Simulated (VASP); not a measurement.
# C (P6_3/mmc) in VASP: further runs, part 2 of 2

VASP 6.6.1. The steps go on from the part before.

## 4. Single point, LDA

INCAR reads:

```
ALGO = Normal
EDIFF = 1E-6
ENCUT = 600
GGA = CA
GGA_COMPAT = F
ISIF = 2
ISMEAR = -1
LASPH = T
LCHARG = T
LELF = T
LREAL = F
LVHAR = T
LWAVE = F
NBANDS = 16
NELM = 120
PREC = Accurate
SIGMA = 0.05
```

KPOINTS reads:

```
k-points
0
Gamma
  9 9 3
```

POSCAR reads:

```
C
1.0
    2.4451748894      0.0000000000      0.0000000000
   -1.2225874447      2.1175835710      0.0000000000
    0.0000000000      0.0000000000      6.6033763664
C
4
Direct
    0.0000000000      0.0000000000      0.0024950392
    0.0000000000      0.0000000000      0.5024950392
    0.3333333333      0.6666666667      0.0025049608
    0.6666666667      0.3333333333      0.5025049608
```

Potentials or basis: VASP PAW LDA potentials, release 64 (C).

Command:

```sh
$ cat potpaw_LDA.64/C/POTCAR > POTCAR
$ mpirun -np 1 vasp_std > vasp.out
```

OUTCAR:

```text
EDIFF = 1E-6
   ENCUT = 600
   GGA = CA
   ISIF = 2
   ISMEAR = -1
   LASPH = T
   LREAL = F
   NELM = 120
   PREC = Accurate

 ion  position               nearest neighbor table
   1  0.000  0.000  0.002-   3 1.41   3 1.41   3 1.41
   2  0.000  0.000  0.502-   4 1.41   4 1.41   4 1.41
   3  0.333  0.667  0.003-   1 1.41   1 1.41   1 1.41
   4  0.667  0.333  0.503-   2 1.41   2 1.41   2 1.41

  LATTYP: Found a hexagonal cell.
 ALAT       =     2.4451748894
 C/A-ratio  =     2.7005742595

  Lattice vectors:

 A1 = (   2.4451748894,   0.0000000000,   0.0000000000)
 A2 = (  -1.2225874447,   2.1175835710,   0.0000000000)
 A3 = (   0.0000000000,   0.0000000000,   6.6033763664)

Analysis of symmetry for initial positions (statically):
=====================================================================
 Subroutine PRICEL returns:
 Original cell was already a primitive cell.

 Routine SETGRP: Setting up the symmetry group for a
 hexagonal supercell.

 Subroutine GETGRP returns: Found 12 space group operations
 (whereof  6 operations were pure point group operations)
 out of a pool of 24 trial point group operations.

The static configuration has the point symmetry C_3v.
 The point group associated with its full space group is C_6v.

Analysis of symmetry for dynamics (positions and initial velocities):
=====================================================================
 Subroutine PRICEL returns:
 Original cell was already a primitive cell.

 Routine SETGRP: Setting up the symmetry group for a
 hexagonal supercell.

 Subroutine GETGRP returns: Found 12 space group operations
 (whereof  6 operations were pure point group operations)
 out of a pool of 24 trial point group operations.

The dynamic configuration has the point symmetry C_3v.
 The point group associated with its full space group is C_6v.

 Subroutine INISYM returns: Found 12 space group operations
 (whereof  6 operations are pure point group operations),
 and found     1 'primitive' translations

----------------------------------------------------------------------------------------

                                     Primitive cell

  volume of cell :      34.1914

  direct lattice vectors                    reciprocal lattice vectors
     2.445174889  0.000000000  0.000000000     0.408968702  0.236118190  0.000000000
    -1.222587445  2.117583571  0.000000000     0.000000000  0.472236380  0.000000000
     0.000000000  0.000000000  6.603376366     0.000000000  0.000000000  0.151437680

  length of vectors
     2.445174889  2.445174889  6.603376366     0.472236380  0.472236380  0.151437680

  position of ions in fractional coordinates (direct lattice)
     0.000000000  0.000000000  0.002495039
     0.000000000  0.000000000  0.502495039
     0.333333333  0.666666667  0.002504961
     0.666666667  0.333333333  0.502504961

  ion indices of the primitive-cell ions
   primitive index   ion index
                 1           1
                 2           2
                 3           3
                 4           4

----------------------------------------------------------------------------------------

 KPOINTS: k-points

Automatic generation of k-mesh.
 Grid dimensions read from file:
 generate k-points for:    9    9    3

 Generating k-lattice:

  Cartesian coordinates                     Fractional coordinates (reciprocal lattice)
     0.045440967  0.026235354  0.000000000     0.111111111  0.000000000  0.000000000
     0.000000000  0.052470709  0.000000000     0.000000000  0.111111111  0.000000000
     0.000000000  0.000000000  0.050479227     0.000000000  0.000000000  0.333333333

  Length of vectors
     0.052470709  0.052470709  0.050479227

  Shift w.r.t. Gamma in fractional coordinates (k-lattice)
     0.000000000  0.000000000  0.000000000

 Subroutine IBZKPT returns following result:
 ===========================================

 Found     24 irreducible k-points:

 Following reciprocal coordinates:
            Coordinates               Weight
  0.000000  0.000000  0.000000      1.000000
  0.111111  0.000000  0.000000      6.000000
  0.222222  0.000000  0.000000      6.000000
  0.333333  0.000000  0.000000      6.000000
  0.444444  0.000000  0.000000      6.000000
  0.111111  0.111111  0.000000      6.000000
[... 16 lines left out ...]
  0.333333  0.222222  0.333333     24.000000
  0.333333  0.333333  0.333333      4.000000
   k-points           NKPTS =     24   k-points in BZ     NKDIM =     24   number of bands    NBANDS=     16
   number of dos      NEDOS =    301   number of ions     NIONS =      4
   total plane-waves  NPLWV =  21600
   dimension x,y,z NGX =    20 NGY =   20 NGZ =   54
   dimension x,y,z NGXF=    40 NGYF=   40 NGZF=  108
   ions per type =               4
   NGX,Y,Z   is equivalent  to a cutoff of  13.60, 13.60, 13.59 a.u.
   NGXF,Y,Z  is equivalent  to a cutoff of  27.20, 27.20, 27.19 a.u.
 SYSTEM =  unknown system
   PREC   = accura    normal or accurate (medium, high low for compatibility)
   ISTART =      0    job   : 0-new  1-cont  2-samecut
   ICHARG =      2    charge: 1-file 2-atom 10-const
   ISPIN  =      1    spin polarized calculation?
   LNONCOLLINEAR =      F non collinear calculations
   LSORBIT =      F    spin-orbit coupling
   LASPH  =      T    aspherical Exc in radial PAW
   ENCUT  =  600.0 eV  44.10 Ry    6.64 a.u.   4.88  4.88 13.19*2*pi/ulx,y,z
   NELM   =    120;   NELMIN=  2; NELMDL= -5     # of ELM steps
   EDIFF  = 0.1E-05   stopping-criterion for ELM
   LREAL  =      F    real-space projection
   EDIFFG = 0.1E-04   stopping-criterion for IOM
   NSW    =      0    number of steps for IOM
   IBRION =     -1    ionic relax: 0-MD 1-quasi-New 2-CG
   NFREE  =      0    steps in history (QN), initial steepest desc. (CG)
   ISIF   =      2    stress and relaxation
   ISYM   =      2    0-nonsym 1-usesym 2-fastsym
   POTIM  = 0.5000    time-step for ionic-motion
   TEBEG  =    0.0;   TEEND  =   0.0 temperature during run
   PSTRESS=    0.0 pullay stress
   NELECT =      16.0000    total number of electrons
   NUPDOWN=      -1.0000    fix difference up-down
   EMIN   =  10.00;   EMAX   =-10.00  energy-range for DOS
   EFERMI =   0.00;   METHOD = LEGACY
   ISMEAR =    -1;   SIGMA  =   0.05  broadening in eV -4-tet -1-fermi 0-gaus
   EFERMI_NEDOS =   21; number of points for ismear=-14 and -15
   IALGO  =     38    algorithm
   IMIX   =      4    mixing-type and parameters
     AMIX     =   0.40;   BMIX     =  1.00
     AMIX_MAG =   1.60;   BMIX_MAG =  1.00
  volume/ion in A,a.u.               =       8.55        57.68
  Fermi-wavevector in a.u.,A,eV,Ry     =   1.270991  2.401826 21.979115  1.615419
  Thomas-Fermi vector in A             =   2.403949
   LORBIT       =      0    0 simple, 1 ext, 2 COOP (PROOUT), +10 PAW based schemes
   GGA     = CA    functional components
   LHFCALC =     F    Hartree Fock is set to
   AEXX    =    0.0000 exact exchange contribution
   IVDW    =     0    specifies the selected vdW correction
   LEPSILON=     F    determine dielectric tensor
   LRPA    =     F    only Hartree local field effects (RPA)
 non-spin polarized calculation
  energy-cutoff  :      600.00
  volume of cell :       34.19
 maximum number of plane-waves:      1161
 NGX is ok and might be reduce to    20

 number of electron      16.0000001 magnetization

 Free energy of the ion-electron system (eV)
  ---------------------------------------------------
  ext. energy  EPLUGINS =         0.00000000
  ---------------------------------------------------
  free energy    TOTEN  =       -40.44529395 eV

  energy without entropy =      -40.44191359  energy(sigma->0) =      -40.44360377

 E-fermi :   4.8278     XC(G=0): -10.9076

 val. band max:        4.8058117539   @ k =   0.3333   0.3333   0.0000
 cond. band min:       4.8386734070   @ k =   0.3333   0.3333   0.3333
 fundamental gap:      0.0328616532
 Fermi energy:         4.8278248196

 k-point     1 :       0.0000    0.0000    0.0000
  band No.  band energies     occupation
      1     -14.8002      2.00000
      2     -14.4419      2.00000
      3      -3.9742      2.00000
      4      -1.7635      2.00000
      5       1.8473      2.00000
      6       1.8473      2.00000
[... 433 lines left out ...]
      3      -7.5753      2.00000
      4      -7.5260      2.00000
      5      -5.8936      2.00000
      6      -5.8936      2.00000
[... 8 lines left out ...]
     15      18.6867      0.00000
     16      19.4178      0.00000

------------------------ aborting loop because EDIFF is reached ----------------------------------------

  FORCE on cell =-STRESS in cart. coord.  units (eV):
  Direction    XX          YY          ZZ          XY          YZ          ZX
  --------------------------------------------------------------------------------------
  -------------------------------------------------------------------------------------
  Total        0.1510240      0.1510240     -0.0925493     -0.0000000      0.0000000      0.0000000
  in kB        7.0768513      7.0768513     -4.3367765     -0.0000000      0.0000000      0.0000000
  external PRESSURE =       3.2723087 kB  Pullay stress =       0.0000000 kB

 VOLUME and BASIS-vectors are now :
 -----------------------------------------------------------------------------
  energy-cutoff  :      600.00
  volume of cell :       34.19
      direct lattice vectors                 reciprocal lattice vectors
     2.445174889  0.000000000  0.000000000     0.408968702  0.236118190  0.000000000
    -1.222587445  2.117583571  0.000000000     0.000000000  0.472236380  0.000000000
     0.000000000  0.000000000  6.603376366     0.000000000  0.000000000  0.151437680

 POSITION                                       TOTAL-FORCE (eV/Angst)
 -----------------------------------------------------------------------------------
      0.00000      0.00000      0.01648        -0.000000     -0.000000      0.001130
      0.00000      0.00000      3.31816         0.000000      0.000000      0.001130
     -0.00000      1.41172      0.01654        -0.000000      0.000000     -0.001130
      1.22259      0.70586      3.31823         0.000000     -0.000000     -0.001130
 -----------------------------------------------------------------------------------
    total drift:                                0.000000      0.000000     -0.000050

  FREE ENERGIE OF THE ION-ELECTRON SYSTEM (eV)
  ---------------------------------------------------
  free  energy   TOTEN  =       -40.4452939492 eV

  energy  without entropy=      -40.4419135863  energy(sigma->0) =      -40.44360377
```

OSZICAR:

```text
N       E                     dE             d eps       ncg     rms          rms(c)
DAV:   1     0.320794335693E+02    0.32079E+02   -0.88115E+03   768   0.106E+03
DAV:   2    -0.402753198308E+02   -0.72355E+02   -0.66566E+02  1096   0.197E+02
DAV:   3    -0.432971569364E+02   -0.30218E+01   -0.30059E+01  1032   0.364E+01
DAV:   4    -0.433241521034E+02   -0.26995E-01   -0.26990E-01   952   0.420E+00
DAV:   5    -0.433245778209E+02   -0.42572E-03   -0.42569E-03   976   0.500E-01    0.940E+00
DAV:   6    -0.411177634227E+02    0.22068E+01   -0.15067E+00   904   0.783E+00    0.533E+00
DAV:   7    -0.404444017571E+02    0.67336E+00   -0.17155E+00   952   0.851E+00    0.147E+00
DAV:   8    -0.404483267167E+02   -0.39250E-02   -0.10104E-01   856   0.192E+00    0.414E-01
DAV:   9    -0.404453586184E+02    0.29681E-02   -0.41818E-03   936   0.445E-01    0.120E-01
DAV:  10    -0.404452971467E+02    0.61472E-04   -0.52265E-04   976   0.155E-01    0.613E-02
DAV:  11    -0.404452939638E+02    0.31829E-05   -0.17323E-05   928   0.265E-02    0.462E-03
DAV:  12    -0.404452939492E+02    0.14577E-07   -0.18316E-07   648   0.336E-03
   1 F= -.40445294E+02 E0= -.40443604E+02  d E =-.338036E-02
```

It took 12 s on 1 thread of Intel Xeon 8481C, shared host; peak memory 0.14 GiB.

What came out:

```yaml
Free_energy: -40.4453 eV
Pressure: 0.3 GPa
Band_gap_on_the_k_mesh: zero (bands 8 and 9 overlap by 0.03 eV)
```

## 5. The runs side by side

| task | cell | gap on the mesh (eV) | pressure (GPa) | largest force (eV/Å) |
| --- | --- | --- | --- | --- |
| relaxation of cell and atoms | relaxed from a = 2.522, b = 2.522, c = 8.237 Å, angles 90.0, 90.0, 120.0°, 8 atoms, atomic positions A | 4.59 | 0.1 | 0.01 |
| single point | a = 2.490, b = 2.490, c = 8.215 Å, angles 90.0, 90.0, 120.0°, 8 atoms, atomic positions B | 4.60 | 0.8 | 0.01 |
| single point | a = 2.445, b = 2.445, c = 6.603 Å, angles 90.0, 90.0, 120.0°, 4 atoms, atomic positions C | none | 0.3 | - |

Alike in all rows: level LDA; potentials or basis VASP PAW LDA potentials, release 64 (C); no spin polarisation; k mesh 9 × 9 × 3; cutoff (eV) 600; smearing fermi-dirac 0.05 eV.

Absolute energies hang on the potentials; compare differences alone.

The gap in the log of VASP goes by the Fermi energy; the results here count the filled bands.